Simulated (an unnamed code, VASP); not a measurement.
HfO2: VASP beside the unnamed code

```
CELL_PARAMETERS angstrom
3.60430 0.00000 0.00000
0.00000 3.60430 0.00000
0.00000 0.00000 5.26397
ATOMIC_POSITIONS crystal
Hf 0.50000 0.50000 0.50000
Hf 0.00000 0.00000 0.00000
O 0.00000 0.48192 0.70434
O 0.50000 0.98192 0.81784
O 0.50000 0.98192 0.31784
O 0.00000 0.48192 0.20434
```

Change from the starting cell: all O atoms moved +0.087 Å, as atom 3 towards its neighbour atom 2 (Hf) at 2.420 Å.

Alike in both runs: task single point; functional PBE; k mesh 6 × 6 × 4; occupations gaussian, width 0.05 eV; no spin polarisation.

```csv
,VASP,unnamed code
version,VASP 6.6.1,unnamed code
potentials or method,"VASP PAW PBE potentials, release 64 (Hf_pv, O)","scalar-relativistic, plane waves, PAW"
plane-wave cutoff (eV),520,420
valence electrons in the cell,44,76
```

VASP gave:

```
gap on the k mesh at the Fermi level (eV)                     : 4.67
least direct gap on the mesh (eV)                             : 4.72
pressure (GPa)                                                : -2.2
traceless stress, the component that is largest in VASP (GPa) : 0.59
rms of the force components (eV/Å)                            : 0.374
```

Estimate the unnamed code's values.

gap on the k mesh at the Fermi level (eV): 4.69; least direct gap on the mesh (eV): 4.74; pressure (GPa): 0.9; traceless stress, the component that is largest in VASP (GPa): 0.64; rms of the force components (eV/Å): 0.383.

Atom by atom the forces differ by 0.024 eV/Å (rms over components). VASP's potentials hold 44 valence electrons a cell and the unnamed code's 76, so a difference there can come from the potentials and not from the codes.

Spin-orbit coupling is off throughout.

Cost of the runs:

- unnamed code: 13 s of wall time on 1 thread of an Arm Neoverse V2, started by `dft run input.yaml --threads 1 --pin off --max-ram 2560MiB --backend cpu --events-out ev --progress --plain --runs-dir out`.

Each run was timed once on a shared host, so it is rough. A run may also have computed things that aren't shown. The unnamed code was a development build.
